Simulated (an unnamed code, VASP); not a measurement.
**Two plane-wave programs on TiNi**

Contents of POSCAR:

```
TiNi
1.0
    2.9885839385      0.0000000000      0.0000000000
    0.0000000000      2.9885839385      0.0000000000
    0.0000000000      0.0000000000      2.9885839385
Ti Ni
1 1
Direct
    0.5000000000      0.5000000000      0.5000000000
    0.0000000000      0.0000000000      0.0000000000
```

The input INCAR.step1:

```
SYSTEM = TiNi
ALGO = Normal ; EDIFF = 1E-4
ENCUT = 520 ; GGA = PE
ISMEAR = 0 ; LASPH = .True.
LCHARG = .False. ; LREAL = .False.
LWAVE = .True. ; NBANDS = 18
NELM = 60 ; PREC = Accurate
SIGMA = 0.1
```

File INCAR.step2:

```
SYSTEM = TiNi
ALGO = Normal ; EDIFF = 1E-7
ENCUT = 520 ; ISIF = 2
ISMEAR = 0 ; ISTART = 1
LASPH = .True. ; LCHARG = .False.
LMIXTAU = .True. ; LREAL = .False.
LWAVE = .False. ; METAGGA = R2SCAN
NBANDS = 18 ; NELM = 60
PREC = Accurate ; SIGMA = 0.1
```

The input KPOINTS:

```
k-points
0
Gamma
  14 14 14
  0 0 0
```

Input for the unnamed code:

```yaml
crystal:
  lattice:
    - [2.9885840077, 0.0, 0.0]
    - [0.0, 2.9885840077, 0.0]
    - [0.0, 0.0, 2.9885840077]
  atoms:
    - { symbol: Ti, position: [0.5, 0.5, 0.5] }
    - { symbol: Ni, position: [0.0, 0.0, 0.0] }
basis:
  ecutwfc: 500
kpoints:
  mp_grid: { grid: [14, 14, 14] }
  band_path:
    path:
      - [[0.0, 0.0, 0.0], [0.0, 0.5, 0.0], [0.5, 0.5, 0.0], [0.0, 0.0, 0.0], [0.5, 0.5, 0.5], [0.0, 0.5, 0.0]]
      - [[0.5, 0.5, 0.5], [0.5, 0.5, 0.0]]
    npoints: 14
hamiltonian:
  xc: r2scan
scf:
  occupations: { method: gaussian, width: 0.1 }
  n_extra_bands: 6
output:
  forces: true
  stress: true
  eigenvalues: true
  populations: true
  dos: { projected: true, de: 0.02, nscf_kmesh: { grid: [21, 21, 21] } }
  bader: true
checkpoint:
  read: start.run
  write: ck
  compress: false
  write_wavefunctions: false
  write_every: 100000
```

Alike in both runs: task single point; functional r2SCAN; k mesh 14 × 14 × 14; occupations gaussian, width 0.1 eV; no spin polarisation.

|  | VASP | unnamed code |
| --- | --- | --- |
| version | VASP 6.6.1 | unnamed code |
| potentials or method | VASP PAW PBE potentials, release 64 (Ti_sv, Ni) | scalar-relativistic, plane waves, PAW |
| plane-wave cutoff (eV) | 520 | 500 |
| valence electrons in the cell | 22 | 30 |

```csv
,VASP,unnamed code,unnamed code less VASP
gap on the k mesh at the Fermi level (eV),none,none,-
pressure (GPa),0.5,0.0,-0.52
```

VASP's potentials were made for PBE, not for r2SCAN. A gap of «none» marks a metal or a gap that the smearing closes. The functional is the same, so the differences come from potentials, cutoffs and numerics. VASP's potentials hold 22 valence electrons a cell and the unnamed code's 30, so a difference there can come from the potentials and not from the codes.

How long it took:

|  | unnamed code | VASP |
| --- | --- | --- |
| wall time | 82 s | not given |
| run on | 1 thread | 1 core |
| processor | Intel Xeon at 2.5 GHz (Skylake/Cascade Lake) | Intel Xeon 8259CL |
| launch command | `dft run input.yaml --threads 1 --pin off --max-ram 2560MiB --backend cpu --events-out ev --progress --plain --runs-dir out` | `mpirun -np 1 vasp_std > vasp.out` |

Each time is that of a single run on a host shared with other jobs, which can slow it. A run may also have computed things that aren't shown. The unnamed code was a development build.
